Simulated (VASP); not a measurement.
Wanted: the native input for a VASP 6.6.1 run.

* Task: single point
* Functional: PBE
* Potentials or basis: VASP PAW PBE potentials, release 64 (Zn, Se)
* Cutoff: 520 eV
* k mesh: 4 × 2 × 2
* Occupations: gaussian, width 0.1 eV
* Spin: no spin polarisation
* Dipole correction: no
* Further INCAR settings: ALGO = Normal; EDIFF = 1e-07; NBANDS = 46

The structure of ZnSe lies in POSCAR:

```
ZnSe
1.0
    0.0022429846      2.8775974622      2.8796496552
    5.6814279273      2.8777209914     -2.8752177988
   -5.6891732956      2.8799280766     -2.8865807520
Zn Se
4 4
Direct
   -0.0009049440     -0.0005742591      0.9993198772
    0.5001876697      0.5009134817      0.0010281008
    0.5005427223      1.0003202654      0.5006399420
    0.0010287432      0.4990040919      0.4996551814
    0.4987598542      0.1256079598      0.8751644840
   -0.0001882226      0.6249608517      0.8744955514
    0.0001870545      0.1246637149      0.3744298539
    0.5003871227      0.6251038937      0.3752670094
```

The input as run:

INCAR

```
SYSTEM = ZnSe
ALGO = Normal ; EDIFF = 1E-7
ENCUT = 520 ; GGA = PE
ISIF = 2 ; ISMEAR = 0
LASPH = .TRUE. ; LCHARG = .FALSE.
LREAL = .FALSE. ; LWAVE = .FALSE.
NBANDS = 46 ; NELM = 80
PREC = Accurate ; SIGMA = 0.1
```

KPOINTS

```
k-points
0
G
  4 2 2
  0 0 0
```

Potentials or basis: VASP PAW PBE potentials, release 64 (Zn, Se).

Command:

```bash
$ cat potpaw_PBE.64/Zn/POTCAR potpaw_PBE.64/Se/POTCAR > POTCAR
$ mpirun -np 1 vasp_std > vasp.out
```

It gave:

* Pressure: 0.2 GPa
* Largest force: 0.019 eV/Å
* Band gap on the k mesh: 1.11 eV

Caveat: the k points lie up to 0.47 Å⁻¹ apart.

Run time: 2.2 min on 1 thread of Intel(R) Xeon(R) Platinum 8259CL CPU @ 2.50GHz (Skylake/Cascade Lake), with other jobs on the host, peak memory 0.31 GiB.
